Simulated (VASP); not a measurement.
Write the native input for VASP 6.6.1 that does the following.

* Task: single point
* Functional: PBE
* Dispersion: D3(BJ)
* Potentials or basis: VASP PAW PBE potentials, release 64 (Hg, Te)
* Cutoff: 520 eV
* k mesh: 12 × 12 × 4
* Occupations: gaussian, width 0.02 eV
* Spin: no spin polarisation
* Dipole correction: no
* Further INCAR settings: ALGO = Normal; EDIFF = 1e-06; NBANDS = 36

The structure of HgTe lies in POSCAR:

```
HgTe
1.0
    4.6142996795      0.0000000000      0.0000000000
   -2.3071498397      3.9961007431      0.0000000000
    0.0000000000      0.0000000000     10.1268146998
Hg Te
3 3
Direct
    0.6512493676      0.6512493676      0.0000000000
    0.3487506324      0.0000000000      0.6666666667
    0.0000000000      0.3487506324      0.3333333333
    0.5435685535      0.5435685535      0.5000000000
    0.4564314465      0.0000000000      0.1666666667
    0.0000000000      0.4564314465      0.8333333333
```

This cell differs from its parent crystal: biaxial strain in the a-b plane: +2.0 %.

The input as run:

INCAR

```
SYSTEM = HgTe
ALGO = Normal ; EDIFF = 1E-6
ENCUT = 520 ; GGA = PE
ISIF = 2 ; ISMEAR = 0
IVDW = 12 ; LASPH = .TRUE.
LCHARG = .FALSE. ; LREAL = .FALSE.
LWAVE = .FALSE. ; NBANDS = 36
NELM = 100 ; PREC = Accurate
SIGMA = 0.02
```

KPOINTS

```
k-points
0
G
  12 12 4
  0 0 0
```

Potentials or basis: VASP PAW PBE potentials, release 64 (Hg, Te).

Run with:

```bash
$ cat potpaw_PBE.64/Hg/POTCAR potpaw_PBE.64/Te/POTCAR > POTCAR
$ mpirun -np 1 vasp_std > vasp.out
```

Results of the run:

The pressure is -1.0 GPa, the largest force is 0.124 eV/Å and the band gap on the k mesh is 0.39 eV, indirect (least direct gap 0.50 eV). The dispersion energy per atom is -0.401 eV.

Caveat: the cell differs from its parent crystal (biaxial strain in the a-b plane: +2.0 %); spin-orbit coupling is left out, which moves the levels of the heavy elements.

Wall time 9.8 min on 1 thread of AMD EPYC 7R43 64-Core Processor (Zen 3), on a shared host, peak memory 0.51 GiB.
